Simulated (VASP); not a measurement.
# Hg (C2/m) in VASP: further runs

Hg is run at these levels: PBE; tasks: single point.

All numbers are computed with VASP 6.6.1; they aren't measurements. Logs are shortened: lines on timing, memory, paths and dates and some standing lists are left out, and cuts for length are marked.

## 1. The cell of the first run

Symmetry: C2/m, No. 12, monoclinic system. The conventional cell has a = 10.796 Å, b = 7.370 Å, c = 6.108 Å, α = 90.00°, β = 108.34°, γ = 90.00°. Hg (site symmetry m) has 11 Hg at 3.09 to 3.99 Å within 4.1 Å. Hg (site symmetry m) has 13 Hg at 3.09 to 4.28 Å within 4.3 Å. Within 4.4 Å of Hg (site symmetry 1) lie 13 Hg at 3.09 to 4.30 Å.

## 2. Single point, PBE

INCAR

```
PREC = Accurate ; ENCUT = 520
EDIFF = 1E-6 ; ISMEAR = 0
SIGMA = 0.1 ; LREAL = F
LASPH = T ; NELM = 100
ALGO = Normal ; ISIF = 2
LWAVE = F ; LCHARG = T
GGA = PE ; LELF = T
LVHAR = T ; NBANDS = 58
```

KPOINTS

```
Automatic mesh
0
Gamma
  4 4 4
```

POSCAR

```
Hg
1.0
    5.3955253262     -3.6849197844      0.1598057315
    5.3955253262      3.6849197844      0.1598057315
   -2.0928198913      0.0000000000      5.7380220571
Hg
8
Direct
    0.8208259313      0.8208259313      0.2718503334
    0.1791740687      0.1791740687      0.7281496666
    0.3074618438      0.3074618438      0.2578529316
    0.6925381562      0.6925381562      0.7421470684
    0.8039401212      0.3234799921      0.2645604746
    0.6765200079      0.1960598788      0.7354395254
    0.1960598788      0.6765200079      0.7354395254
    0.3234799921      0.8039401212      0.2645604746
```

Potentials or basis: VASP PAW PBE potentials, release 64 (Hg).

The run is started by

```sh
cat potpaw_PBE.64/Hg/POTCAR > POTCAR
mpirun -np 1 vasp_std > vasp.out
```

OUTCAR:

```text
PREC = Accurate
   ENCUT = 520
   EDIFF = 1E-6
   ISMEAR = 0
   LREAL = F
   LASPH = T
   NELM = 100
   ISIF = 2
   GGA = PE

 ion  position               nearest neighbor table
   1  0.821  0.821  0.272-   4 3.09   5 3.26   8 3.26   8 3.28   5 3.28   6 3.32   7 3.32   4 3.56
                             3 3.69   3 3.69
   2  0.179  0.179  0.728-   3 3.09   7 3.26   6 3.26   6 3.28   7 3.28   5 3.32   8 3.32   3 3.56
                             4 3.69   4 3.69
   3  0.307  0.307  0.258-   2 3.09   8 3.26   5 3.26   8 3.27   5 3.27   6 3.32   7 3.32   2 3.56
                             1 3.69   1 3.69
   4  0.693  0.693  0.742-   1 3.09   6 3.26   7 3.26   6 3.27   7 3.27   5 3.32   8 3.32   1 3.56
                             2 3.69   2 3.69
   5  0.804  0.323  0.265-   6 3.09   1 3.26   3 3.26   3 3.27   1 3.28   2 3.32   4 3.32   8 3.54
                             6 3.56   8 3.83
   6  0.677  0.196  0.735-   5 3.09   2 3.26   4 3.26   4 3.27   2 3.28   1 3.32   3 3.32   7 3.54
                             5 3.56   7 3.83
   7  0.196  0.677  0.735-   8 3.09   2 3.26   4 3.26   4 3.27   2 3.28   1 3.32   3 3.32   6 3.54
                             8 3.56   6 3.83
   8  0.323  0.804  0.265-   7 3.09   1 3.26   3 3.26   3 3.27   1 3.28   2 3.32   4 3.32   5 3.54
                             7 3.56   5 3.83

  LATTYP: Found a base centered monoclinic cell.
 ALAT       =    10.7957827725
 B/A-ratio  =     0.6826591202
 C/A-ratio  =     0.5657547064
 COS(beta)  =    -0.3146858465

  Lattice vectors:

 A1 = (   5.3955253262,  -3.6849197844,   0.1598057315)
 A2 = (   5.3955253262,   3.6849197844,   0.1598057315)
 A3 = (  -2.0928198913,   0.0000000000,   5.7380220571)

Analysis of symmetry for initial positions (statically):
=====================================================================
 Subroutine PRICEL returns:
 Original cell was already a primitive cell.

 Routine SETGRP: Setting up the symmetry group for a
 base centered monoclinic supercell.

 Subroutine GETGRP returns: Found  4 space group operations
 (whereof  4 operations were pure point group operations)
 out of a pool of  4 trial point group operations.

The static configuration has the point symmetry C_2h.

Analysis of symmetry for dynamics (positions and initial velocities):
=====================================================================
 Subroutine PRICEL returns:
 Original cell was already a primitive cell.

 Routine SETGRP: Setting up the symmetry group for a
 base centered monoclinic supercell.

 Subroutine GETGRP returns: Found  4 space group operations
 (whereof  4 operations were pure point group operations)
[... 122 lines left out ...]
   TEBEG  =    0.0;   TEEND  =   0.0 temperature during run
   PSTRESS=    0.0 pullay stress
   NELECT =      96.0000    total number of electrons
   NUPDOWN=      -1.0000    fix difference up-down
   EMIN   =  10.00;   EMAX   =-10.00  energy-range for DOS
   EFERMI =   0.00;   METHOD = LEGACY
   ISMEAR =     0;   SIGMA  =   0.10  broadening in eV -4-tet -1-fermi 0-gaus
   EFERMI_NEDOS =   21; number of points for ismear=-14 and -15
   IALGO  =     38    algorithm
   IMIX   =      4    mixing-type and parameters
     AMIX     =   0.40;   BMIX     =  1.00
     AMIX_MAG =   1.60;   BMIX_MAG =  1.00
  volume/ion in A,a.u.               =      28.83       194.55
  Fermi-wavevector in a.u.,A,eV,Ry     =   1.222339  2.309886 20.328649  1.494114
  Thomas-Fermi vector in A             =   2.357490
   LORBIT       =      0    0 simple, 1 ext, 2 COOP (PROOUT), +10 PAW based schemes
   GGA     = PE    functional components
   LHFCALC =     F    Hartree Fock is set to
   AEXX    =    0.0000 exact exchange contribution
   IVDW    =     0    specifies the selected vdW correction
   LEPSILON=     F    determine dielectric tensor
   LRPA    =     F    only Hartree local field effects (RPA)
 non-spin polarized calculation
 Gauss-broadening in eV      SIGMA  =   0.10
  energy-cutoff  :      520.00
  volume of cell :      230.63
 maximum number of plane-waves:      6226
 NGX is ok and might be reduce to    50

 number of electron      95.9999996 magnetization

 Free energy of the ion-electron system (eV)
  ---------------------------------------------------
  ext. energy  EPLUGINS =         0.00000000
  ---------------------------------------------------
  free energy    TOTEN  =        -1.41642068 eV

  energy without entropy =       -1.40932002  energy(sigma->0) =       -1.41287035

 E-fermi :   1.3983     XC(G=0):  -9.7429

 val. band max:        1.3499609655   @ k =   0.2500   0.2500   0.2500
 cond. band min:       1.4460424574   @ k =   0.2500   0.2500   0.0000
 fundamental gap:      0.0960814919
 Fermi energy:         1.3982644732

 k-point     1 :       0.0000    0.0000    0.0000
  band No.  band energies     occupation
      1      -6.3276      2.00000
      2      -5.7637      2.00000
      3      -5.7587      2.00000
      4      -5.7546      2.00000
      5      -5.7516      2.00000
      6      -5.7456      2.00000
[... 1453 lines left out ...]
     57       7.3995      0.00000
     58       7.4188      0.00000

------------------------ aborting loop because EDIFF is reached ----------------------------------------

  FORCE on cell =-STRESS in cart. coord.  units (eV):
  Direction    XX          YY          ZZ          XY          YZ          ZX
  --------------------------------------------------------------------------------------
  -------------------------------------------------------------------------------------
  Total        0.2503038      0.0343502      0.3414236      0.0000000      0.0000000     -0.0706758
  in kB        1.7388324      0.2386271      2.3718313      0.0000000      0.0000000     -0.4909770
  external PRESSURE =       1.4497636 kB  Pullay stress =       0.0000000 kB

 VOLUME and BASIS-vectors are now :
 -----------------------------------------------------------------------------
  energy-cutoff  :      520.00
  volume of cell :      230.63
      direct lattice vectors                 reciprocal lattice vectors
     5.395525326 -3.684919784  0.159805731     0.091679011 -0.135688164  0.033437944
     5.395525326  3.684919784  0.159805731     0.091679011  0.135688164  0.033437944
    -2.092819891  0.000000000  5.738022057    -0.005106579  0.000000000  0.172413567

 POSITION                                       TOTAL-FORCE (eV/Angst)
 -----------------------------------------------------------------------------------
      8.28864      0.00000      1.82223         0.002725      0.000000     -0.004534
      0.40959      0.00000      4.23540        -0.002725      0.000000      0.004534
      2.77820      0.00000      1.57783        -0.000070      0.000000     -0.007528
      5.92003      0.00000      4.47980         0.000070      0.000000      0.007528
      5.52935     -1.77046      1.69822         0.015757     -0.020874     -0.000810
      3.16888     -1.77046      4.35941        -0.015757     -0.020874      0.000810
      3.16888      1.77046      4.35941        -0.015757      0.020874      0.000810
      5.52935      1.77046      1.69822         0.015757      0.020874     -0.000810
 -----------------------------------------------------------------------------------
    total drift:                                0.000000      0.000000     -0.000000

  FREE ENERGIE OF THE ION-ELECTRON SYSTEM (eV)
  ---------------------------------------------------
  free  energy   TOTEN  =        -1.4164206832 eV

  energy  without entropy=       -1.4093200248  energy(sigma->0) =       -1.41287035
```

stdout:

```text
POSCAR found type information on POSCAR Hg
 POSCAR found :  1 types and       8 ions
 scaLAPACK will be used
 LDA part: xc-table for (Slater+PW92), standard interpolation
 POSCAR, INCAR and KPOINTS ok, starting setup
 FFT: planning ... GRIDC
 FFT: planning ... GRID_SOFT
 FFT: planning ... GRID
 WAVECAR not read
 entering main loop
```

Run time: 2.9 min. Hardware: 1 thread of Intel Xeon 6975P-C (Granite Rapids), shared host; peak memory 0.44 GiB.

Results:

```yaml
Free_energy: -1.4164 eV
Pressure: 0.1 GPa
Largest_force: 0.026 eV/Å
Band_gap_on_the_k_mesh: zero (bands 48 and 49 overlap by 1.26 eV)
```

Forces on the atoms (eV/Å):
```
Hg   0.003  0.000 -0.005
Hg  -0.003  0.000  0.005
Hg   0.000  0.000 -0.008
Hg   0.000  0.000  0.008
Hg   0.016 -0.021 -0.001
Hg  -0.016 -0.021  0.001
Hg  -0.016  0.021  0.001
Hg   0.016  0.021 -0.001
```

Caveat: spin-orbit coupling is left out, which moves the levels of the heavy elements.

(Continued in part 2 of 2.)

The gap in the log of VASP goes by the Fermi energy; the results here count the filled bands.